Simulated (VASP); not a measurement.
# SnF (P1) in VASP: relaxation of cell and atoms with PBE

Aim: the relaxation of cell and atoms of SnF with PBE.

Program: VASP 6.6.1. These are calculated values, not measurements. Logs are shortened: lines on timing, memory, paths and dates and some standing lists are left out, and cuts for length are marked.

### 1 The cell of the first run

The typed cell holds 4 atoms: a = 3.086 Å, b = 4.472 Å, c = 6.120 Å, α = 88.79°, β = 89.48°, γ = 91.08°.

### 2 Relaxation of cell and atoms, PBE

The input, INCAR:

```
PREC     = Accurate       # precision mode
ENCUT    = 600            # plane-wave cutoff, eV
EDIFF    = 1E-7           # SCF threshold, eV
ISMEAR   = 0              # smearing method
SIGMA    = 0.2            # smearing width, eV
LREAL    = F              # projectors in reciprocal space
LASPH    = T              # aspherical terms in the spheres
NELM     = 120            # most SCF steps
ALGO     = Normal         # electronic algorithm
ISIF     = 3              # what is computed and relaxed
LWAVE    = F              # write WAVECAR
LCHARG   = F              # write CHGCAR
GGA      = PE             # functional
IBRION   = 2              # ionic algorithm
NSW      = 80             # ionic steps
EDIFFG   = -0.025         # ionic threshold
GGA_COMPAT= F            
NELMIN   = 4
```

The input, KPOINTS:

```
Automatic mesh
0
Gamma
  8 6 4
```

The input, POSCAR:

```
SnF
1.0
   -3.0859102150     -0.0141286377      0.0292782233
    0.0418497862     -0.0467122643     -4.4715052369
   -0.0282572754     -6.1193167337     -0.0653600524
Sn F
2 2
Direct
    1.0095245085      1.0007059365      0.4613276767
    1.0108660573      0.9837513993      1.0394359126
    0.9455301444      0.5472579418      0.9757926520
    1.0340792898      0.4682847224      0.5234437587
```

Potentials or basis: VASP PAW PBE potentials, release 64 (Sn_d, F).

Started as:

```sh
$ cat potpaw_PBE.64/Sn_d/POTCAR potpaw_PBE.64/F/POTCAR > POTCAR
$ mpirun -np 1 vasp_std > vasp.out
```

OUTCAR:

```text
PREC = Accurate
   ENCUT = 600
   EDIFF = 1E-7
   ISMEAR = 0
   LREAL = F
   LASPH = T
   NELM = 120
   ISIF = 3
   GGA = PE
   IBRION = 2
   NSW = 80
   EDIFFG = -0.025
   NELMIN = 4

 ion  position               nearest neighbor table
   1  0.010  0.001  0.461-   4 2.13   4 2.41   2 2.58   2 3.54
   2  0.011  0.984  0.039-   3 2.01   3 2.55   1 2.58   1 3.54
   3  0.946  0.547  0.976-   2 2.01   2 2.55
   4  0.034  0.468  0.523-   1 2.13   1 2.41

  LATTYP: Found a triclinic cell.
 ALAT       =     5.3854792127
 B/A-ratio  =     0.5730374816
 C/A-ratio  =     1.1363391768
 COS(alpha) =     0.0090936939
 COS(beta)  =     0.0227159709
 COS(gamma) =     0.5574296596

  Lattice vectors:

 A1 = (   3.0440604288,   0.0608409020,   4.4422270136)
 A2 = (   3.0859102150,   0.0141286377,  -0.0292782233)
 A3 = (   0.0282572754,   6.1193167337,   0.0653600524)

Analysis of symmetry for initial positions (statically):
=====================================================================
 Subroutine PRICEL returns:
 Original cell was already a primitive cell.

 Routine SETGRP: Setting up the symmetry group for a
 triclinic supercell.

 Subroutine GETGRP returns: Found  1 space group operations
 (whereof  1 operations were pure point group operations)
 out of a pool of  2 trial point group operations.

The static configuration has the point symmetry C_1 .

Analysis of symmetry for dynamics (positions and initial velocities):
=====================================================================
 Subroutine PRICEL returns:
 Original cell was already a primitive cell.

 Routine SETGRP: Setting up the symmetry group for a
 triclinic supercell.

 Subroutine GETGRP returns: Found  1 space group operations
 (whereof  1 operations were pure point group operations)
 out of a pool of  2 trial point group operations.

The dynamic configuration has the point symmetry C_1 .

 Subroutine INISYM returns: Found  1 space group operations
 (whereof  1 operations are pure point group operations),
 and found     1 'primitive' translations

----------------------------------------------------------------------------------------

                                     Primitive cell

  volume of cell :      84.4196

  direct lattice vectors                    reciprocal lattice vectors
    -3.085910215 -0.014128638  0.029278223    -0.324089429  0.001529122 -0.003049197
     0.041849786 -0.046712264 -4.471505237    -0.002133227  0.002398999 -0.223683365
    -0.028257275 -6.119316734 -0.065360052     0.000764561 -0.163438781  0.001714544

  length of vectors
     3.086081445  4.471945049  6.119731015     0.324107380  0.223706400  0.163449562

  position of ions in fractional coordinates (direct lattice)
     0.009524509  0.000705936  0.461327677
     0.010866057  0.983751399  0.039435913
     0.945530144  0.547257942  0.975792652
     0.034079290  0.468284722  0.523443759

  ion indices of the primitive-cell ions
   primitive index   ion index
                 1           1
                 2           2
                 3           3
                 4           4

----------------------------------------------------------------------------------------

 KPOINTS: Automatic mesh

Automatic generation of k-mesh.
 Grid dimensions read from file:
 generate k-points for:    8    6    4

 Generating k-lattice:

  Cartesian coordinates                     Fractional coordinates (reciprocal lattice)
    -0.040511179  0.000191140 -0.000381150     0.125000000 -0.000000000  0.000000000
    -0.000355538  0.000399833 -0.037280561     0.000000000  0.166666667  0.000000000
     0.000191140 -0.040859695  0.000428636    -0.000000000  0.000000000  0.250000000

  Length of vectors
     0.040513423  0.037284400  0.040862391

  Shift w.r.t. Gamma in fractional coordinates (k-lattice)
     0.000000000  0.000000000  0.000000000

 Subroutine IBZKPT returns following result:
 ===========================================

 Found    100 irreducible k-points:

 Following reciprocal coordinates:
            Coordinates               Weight
  0.000000  0.000000  0.000000      1.000000
  0.125000  0.000000 -0.000000      2.000000
  0.250000  0.000000 -0.000000      2.000000
  0.375000  0.000000 -0.000000      2.000000
  0.500000  0.000000 -0.000000      1.000000
  0.000000  0.166667  0.000000      2.000000
[... 16 lines left out ...]
  0.125000  0.500000  0.000000      2.000000
  0.250000  0.500000 -0.000000      2.000000
 [... further k-points ...]
   k-points           NKPTS =    100   k-points in BZ     NKDIM =    100   number of bands    NBANDS=     25
   number of dos      NEDOS =    301   number of ions     NIONS =      4
   total plane-waves  NPLWV =  50400
   dimension x,y,z NGX =    28 NGY =   36 NGZ =   50
   dimension x,y,z NGXF=    56 NGYF=   72 NGZF=  100
   ions per type =               2   2
   NGX,Y,Z   is equivalent  to a cutoff of  15.08, 13.38, 13.58 a.u.
   NGXF,Y,Z  is equivalent  to a cutoff of  30.17, 26.77, 27.17 a.u.
 SYSTEM =  unknown system
   PREC   = accura    normal or accurate (medium, high low for compatibility)
   ISTART =      0    job   : 0-new  1-cont  2-samecut
   ICHARG =      2    charge: 1-file 2-atom 10-const
   ISPIN  =      1    spin polarized calculation?
   LNONCOLLINEAR =      F non collinear calculations
   LSORBIT =      F    spin-orbit coupling
   LASPH  =      T    aspherical Exc in radial PAW
   ENCUT  =  600.0 eV  44.10 Ry    6.64 a.u.   6.16  8.93 12.22*2*pi/ulx,y,z
   NELM   =    120;   NELMIN=  4; NELMDL= -5     # of ELM steps
   EDIFF  = 0.1E-06   stopping-criterion for ELM
   LREAL  =      F    real-space projection
   EDIFFG = -.3E-01   stopping-criterion for IOM
   NSW    =     80    number of steps for IOM
   IBRION =      2    ionic relax: 0-MD 1-quasi-New 2-CG
   NFREE  =      1    steps in history (QN), initial steepest desc. (CG)
   ISIF   =      3    stress and relaxation
   ISYM   =      2    0-nonsym 1-usesym 2-fastsym
   POTIM  = 0.5000    time-step for ionic-motion
   TEBEG  =    0.0;   TEEND  =   0.0 temperature during run
   PSTRESS=    0.0 pullay stress
   NELECT =      42.0000    total number of electrons
   NUPDOWN=      -1.0000    fix difference up-down
   EMIN   =  10.00;   EMAX   =-10.00  energy-range for DOS
   EFERMI =   0.00;   METHOD = LEGACY
   ISMEAR =     0;   SIGMA  =   0.20  broadening in eV -4-tet -1-fermi 0-gaus
   EFERMI_NEDOS =   21; number of points for ismear=-14 and -15
   IALGO  =     38    algorithm
   IMIX   =      4    mixing-type and parameters
     AMIX     =   0.40;   BMIX     =  1.00
     AMIX_MAG =   1.60;   BMIX_MAG =  1.00
  volume/ion in A,a.u.               =      21.10       142.42
  Fermi-wavevector in a.u.,A,eV,Ry     =   1.297210  2.451371 22.895240  1.682753
  Thomas-Fermi vector in A             =   2.428617
   LORBIT       =      0    0 simple, 1 ext, 2 COOP (PROOUT), +10 PAW based schemes
   GGA     = PE    functional components
   LHFCALC =     F    Hartree Fock is set to
   AEXX    =    0.0000 exact exchange contribution
   IVDW    =     0    specifies the selected vdW correction
   LEPSILON=     F    determine dielectric tensor
   LRPA    =     F    only Hartree local field effects (RPA)
 conjugate gradient relaxation of ions
 non-spin polarized calculation
 Gauss-broadening in eV      SIGMA  =   0.20
  energy-cutoff  :      600.00
  volume of cell :       84.42
 maximum number of plane-waves:      2832
 NGX is ok and might be reduce to    28
   NGX = 13   NGY = 17   NGZ = 25

--------------------------------------- Ionic step        1  -------------------------------------------

 number of electron      42.0000010 magnetization

 Free energy of the ion-electron system (eV)
  ---------------------------------------------------
  ext. energy  EPLUGINS =         0.00000000
  ---------------------------------------------------
  free energy    TOTEN  =       -16.40153931 eV

  energy without entropy =      -16.38958077  energy(sigma->0) =      -16.39556004

------------------------ aborting loop because EDIFF is reached ----------------------------------------

  FORCE on cell =-STRESS in cart. coord.  units (eV):
  Direction    XX          YY          ZZ          XY          YZ          ZX
  --------------------------------------------------------------------------------------
  -------------------------------------------------------------------------------------
  Total       -0.2919690      7.9690108      1.5729554     -0.0907974      0.4460618      0.1723252
  in kB       -5.5412020    151.2417339     29.8527011     -1.7232199      8.4656883      3.2705145
  external PRESSURE =      58.5177443 kB  Pullay stress =       0.0000000 kB
[... 95 lines left out ...]
  FREE ENERGIE OF THE ION-ELECTRON SYSTEM (eV)
  ---------------------------------------------------
  free  energy   TOTEN  =       -17.1786142978 eV

  energy  without entropy=      -17.1656332453  energy(sigma->0) =      -17.17212377

 E-fermi :   4.2050     XC(G=0):  -9.2099

 val. band max:        4.1587035444   @ k =   0.5000   0.3333   0.0000
 cond. band min:       4.2832434599   @ k =  -0.3750   0.0000   0.2500
 fundamental gap:      0.1245399155
 Fermi energy:         4.2049626067

 k-point     1 :       0.0000    0.0000    0.0000
  band No.  band energies     occupation
      1     -19.1153      2.00000
      2     -19.0089      2.00000
      3     -17.1822      2.00000
      4     -17.0303      2.00000
      5     -17.0173      2.00000
      6     -16.9460      2.00000
[... 661 lines left out ...]
     24       8.2712      0.00000
     25       9.2618      0.00000

 [... further k-points ...]

[... ionic steps 4 to 41 ...]

--------------------------------------- Ionic step       42  -------------------------------------------

 number of electron      41.9999991 magnetization

------------------------ aborting loop because EDIFF is reached ----------------------------------------

  FORCE on cell =-STRESS in cart. coord.  units (eV):
  Direction    XX          YY          ZZ          XY          YZ          ZX
  --------------------------------------------------------------------------------------
  -------------------------------------------------------------------------------------
  Total        0.0065153     -0.0014588     -0.2297967      0.0454469     -0.0130186      0.0139271
  in kB        0.1221004     -0.0273381     -4.3065157      0.8516993     -0.2439753      0.2610013
  external PRESSURE =      -1.4039178 kB  Pullay stress =       0.0000000 kB
[... 61 lines left out ...]
  energy  without entropy=      -17.4210473440  energy(sigma->0) =      -17.42618720

--------------------------------------- Ionic step       44  -------------------------------------------

 number of electron      41.9999991 magnetization

 Free energy of the ion-electron system (eV)
  ---------------------------------------------------
  ext. energy  EPLUGINS =         0.00000000
  ---------------------------------------------------
  free energy    TOTEN  =       -17.43169011 eV

  energy without entropy =      -17.42130867  energy(sigma->0) =      -17.42649939

 E-fermi :   4.1956     XC(G=0):  -9.1813

 val. band max:        4.1644034161   @ k =   0.3750   0.5000   0.0000
 cond. band min:       4.5627801993   @ k =   0.5000   0.5000  -0.0000
 fundamental gap:      0.3983767832
 Fermi energy:         4.1955947428

 k-point     1 :       0.0000    0.0000    0.0000
  band No.  band energies     occupation
      1     -19.1436      2.00000
      2     -19.0568      2.00000
      3     -17.2257      2.00000
      4     -17.1040      2.00000
      5     -17.0872      2.00000
      6     -17.0181      2.00000
[... 661 lines left out ...]
     24       7.7503      0.00000
     25       9.0535      0.00000

 [... further k-points ...]
[... 5 lines left out ...]
  --------------------------------------------------------------------------------------
  -------------------------------------------------------------------------------------
  Total        0.0070081      0.0014600     -0.0804655      0.0234896     -0.0118203      0.0119964
  in kB        0.1314719      0.0273901     -1.5095384      0.4406672     -0.2217497      0.2250535
  external PRESSURE =      -0.4502255 kB  Pullay stress =       0.0000000 kB
[... 19 lines left out ...]
  FREE ENERGIE OF THE ION-ELECTRON SYSTEM (eV)
  ---------------------------------------------------
  free  energy   TOTEN  =       -17.4316901128 eV

  energy  without entropy=      -17.4213086713  energy(sigma->0) =      -17.42649939

 reached required accuracy - stopping structural energy minimisation
```

It took 50 min on 1 thread of Intel Xeon 6975P-C (Granite Rapids), shared host; peak memory 0.4 GiB.

What came out:

```yaml
Free_energy: -17.4317 eV
Relaxed_volume: 21.35 Å³/atom
Relaxed_cell: a = 3.127 Å, b = 4.448 Å, c = 6.251 Å, α = 89.81°, β = 100.84°, γ = 90.19°
Space_group_after_relaxing_to_0.1_Å: P2/m (No. 10)
Energy_gained_by_relaxing: 257.5 meV/atom
Ionic_steps: 44
Pressure_after_relaxing: 0.0 GPa
Largest_force_after_relaxing: 0.018 eV/Å
Band_gap_on_the_k_mesh: zero (bands 21 and 22 overlap by 2.94 eV)
```

Forces on the atoms (eV/Å):
```
Sn  -0.003  0.016  0.000
Sn   0.006 -0.017  0.004
F    0.000 -0.002 -0.002
F   -0.003  0.002 -0.001
```

Stress tensor (GPa, compression positive):
```
 0.01  0.04  0.02
 0.04  0.00 -0.02
 0.02 -0.02 -0.15
```

Step by step:
| step | energy change (eV) | largest force (eV/Å) | pressure (GPa) | volume (Å³) |
| --- | --- | --- | --- | --- |
| 1 | 0.0000 | 3.9818 | 5.85 | 84.42 |
| 3 | -0.7771 | 0.4298 | -1.47 | 92.08 |
| 5 | -0.8400 | 0.6254 | 1.01 | 88.13 |
| 7 | -0.9185 | 0.3213 | 1.07 | 85.84 |
| 9 | -0.9313 | 0.2434 | 1.42 | 84.80 |
| 11 | -0.9499 | 0.1790 | 0.32 | 85.45 |
| 13 | -0.9521 | 0.1603 | -0.02 | 85.77 |
| 15 | -0.9593 | 0.0824 | -0.06 | 86.06 |
| 17 | -0.9624 | 0.0778 | -0.17 | 86.12 |
| 19 | -0.9661 | 0.0887 | -0.34 | 85.95 |
| 21 | -0.9730 | 0.1152 | 0.14 | 85.21 |
| 23 | -0.9741 | 0.1305 | 0.40 | 84.86 |
| 25 | -0.9842 | 0.1574 | 0.56 | 84.57 |
| 27 | -0.9873 | 0.1972 | 0.71 | 84.34 |
| 29 | -1.0009 | 0.2084 | -0.33 | 85.45 |
| 31 | -1.0085 | 0.1747 | 0.24 | 85.34 |
| 33 | -1.0159 | 0.1252 | -0.41 | 86.11 |
| 35 | -1.0222 | 0.0765 | 0.29 | 85.45 |
| 37 | -1.0262 | 0.0675 | -0.01 | 85.45 |
| 39 | -1.0285 | 0.0219 | 0.01 | 85.41 |
| 41 | -1.0294 | 0.0493 | 0.07 | 85.36 |
| 43 | -1.0298 | 0.0375 | -0.12 | 85.48 |
| 44 | -1.0302 | 0.0180 | -0.05 | 85.40 |

Final structure:
```xyz
4
Lattice="-3.1128 0.2972 0.0075 0.0039 -0.0047 -4.4484 0.5870 -6.2238 -0.0141" Properties=species:S:1:pos:R:3 pbc="T T T"
Sn   -2.8008   -2.8208   -4.4455
Sn   -0.0280   -0.0061   -0.0030
F    -2.3842   -5.9118   -2.2328
F     0.1694   -3.1238   -2.2287
```

Levels at points of the mesh, in eV from the Fermi level:
```
           k point  band 18  band 19  band 20  band 21  band 22  band 23  band 24  band 25
(0.00, 0.00, 0.00)    -3.67    -3.55    -3.54    -1.80     3.96     6.73     6.98     7.39
(0.50, 0.00, 0.00)    -4.34    -3.57    -2.22    -1.81    -0.80     1.32     4.81     6.61
(0.00, 0.50, 0.00)    -3.46    -3.06    -2.82    -1.64     0.71     3.85     6.61     7.00
(0.50, 0.50, 0.00)    -3.48    -2.85    -1.85    -1.43     0.37     0.81     3.86     5.49
(0.00, 0.00, 0.50)    -4.10    -3.60    -3.55     1.81     1.88     4.63     4.78     7.34
(0.50, 0.00, 0.50)    -4.31    -3.65    -3.57    -1.04    -0.93     3.37     3.58     6.81
(0.00, 0.50, 0.50)    -3.47    -3.03    -2.94     1.77     1.82     1.91     1.98     7.38
(0.50, 0.50, 0.50)    -3.85    -2.47    -1.90    -1.33    -0.80     3.51     3.59     4.84
```

Caveat: spin-orbit coupling is left out, which moves the levels of the heavy elements.

The gap in the log of VASP goes by the Fermi energy; the results here count the filled bands.